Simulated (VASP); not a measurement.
A run of VASP 6.6.1 is set up as follows.

INCAR

```
PREC = Accurate
ENCUT = 520
EDIFF = 1E-6
ISMEAR = 0
SIGMA = 0.005
LREAL = F
LASPH = T
NELM = 60
ALGO = Normal
ISIF = 2
LWAVE = F
LCHARG = F
GGA = RP
ISYM = 0
NBANDS = 12
```

KPOINTS

```
Automatic mesh
0
Gamma
  1 1 1
```

Contents of POSCAR:

```
N
1.0
   15.0000000000      0.0000000000      0.0000000000
    0.0000000000     15.5000000000      0.0000000000
    0.0000000000      0.0000000000     16.0000000000
N
2
Direct
    0.5018658567      0.4990111890      0.4654871560
    0.4981341433      0.5009888110      0.5345128440
```

Potentials or basis: VASP PAW PBE potentials, release 64 (N).

Run with:

```bash
$ cat potpaw_PBE.64/N/POTCAR > POTCAR
$ mpirun -np 1 vasp_gam > vasp.out
```

Problem. Estimate the gap between the frontier levels.

Solution. 8.18 eV.

Problem. What does it give for the largest force?

Solution. 1.736 eV/Å.

Forces in eV/Å, atoms in the order of the input:
```
N    0.088 -0.048 -1.733
N   -0.088  0.048  1.733
```

Caveat: the standard files for N, O and F lose accuracy on very short bonds; the PAW data sets were made with another functional, which shifts forces and pressure a little.

Cost: the RPBE single point behind this (2 atoms in its input) took 4.7 min (wall time) on one MPI rank of Intel Xeon Platinum 8259CL (Skylake/Cascade Lake). The host was shared, so the time is rough.
